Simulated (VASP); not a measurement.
A run of VASP 6.6.1 is set up as follows.

Contents of INCAR:

```
ALGO = Normal
EDIFF = 1E-6
ENCUT = 520
GGA = CA
ISIF = 2
ISMEAR = -1
LASPH = T
LCHARG = F
LREAL = F
LWAVE = F
NBANDS = 34
NELM = 100
PREC = Accurate
SIGMA = 0.1
```

Contents of KPOINTS:

```
k-points
0
Gamma
  16 16 5
```

File POSCAR:

```
Ga
1.0
    2.9388976435      0.0000000000      0.0000000000
   -1.4694488218      2.5451600184      0.0000000000
    0.0000000000      0.0000000000      9.1795694155
Ga
4
Direct
    0.0000000000      1.0000000000      1.0000000000
    0.0000000000      1.0000000000      0.5000000000
    0.3333333333      0.6666666667      0.2500000000
    0.6666666667      0.3333333333      0.7500000000
```

Potentials or basis: VASP PAW LDA potentials, release 64 (Ga_d).

The run is started by

```console
$ cat potpaw_LDA.64/Ga_d/POTCAR > POTCAR
$ mpirun -np 1 vasp_std > vasp.out
```

(1) Predict the pressure.

(2) What does it give for the band gap on the k mesh?

Answers

(1) 0.1 GPa.

(2) zero (bands 26 and 27 overlap by 6.75 eV).

Run time: the LDA single point behind this (4 atoms in its input) took 86 s (wall time) on one MPI rank of Intel Xeon 6975P-C (Granite Rapids). The host was shared with other jobs, which can slow a run.
